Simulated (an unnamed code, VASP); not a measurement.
**Y3W in VASP and in the unnamed code**

```
Y W
1.0
     4.69594    0.00000    0.00000
     0.00000    4.69594    0.00000
     0.00000    0.00000    4.69594
Y W
3 1
Cartesian
  0.0000 2.3480 2.3480
  2.3480 0.0000 2.3480
  2.3480 2.3480 0.0000
  0.0000 0.0000 0.0000
```

Alike in both runs: functional r2SCAN; k mesh 4 × 4 × 4; occupations gaussian, width 0.1 eV; no spin polarisation.

The unnamed code relaxed the structure, and its values are those at the end. VASP's run is a single point on that final structure, the one shown.

|  | VASP | unnamed code |
| --- | --- | --- |
| version | VASP 6.6.1 | unnamed code |
| potentials or method | VASP PAW PBE potentials, release 64 (Y_sv, W_sv) | scalar-relativistic, plane waves, PAW |
| plane-wave cutoff (eV) | 550 | 500 |
| valence electrons in the cell | 47 | 47 |

The unnamed code gave:

```
gap on the k mesh at the Fermi level (eV) : none
pressure (GPa)                            : 0.0
```

Question: Estimate VASP's values.

Answer: gap on the k mesh at the Fermi level (eV): none; pressure (GPa): 0.1.

VASP's potentials were made for PBE, not for r2SCAN. A gap of «none» marks a metal or a gap that the smearing closes.

Neither program's run includes spin-orbit coupling.

Cost of the runs:

|  | VASP | unnamed code |
| --- | --- | --- |
| wall time | not given | 35 s |
| run on | 1 core | 1 thread |
| processor | Intel Xeon 6975P-C (Granite Rapids) | Intel Xeon Platinum 8259CL (Skylake/Cascade Lake) |
| launch command | `mpirun -np 1 vasp_std > vasp.out` | `dft run input.yaml --threads 1 --pin off --max-ram 2560MiB --backend cpu --events-out ev --progress --plain --runs-dir out` |

Each run was timed once on a host shared with other jobs, which can slow it. The unnamed code's time covers its whole relaxation, of 5 steps. The unnamed code was a development build. These times show the scale of the cost.
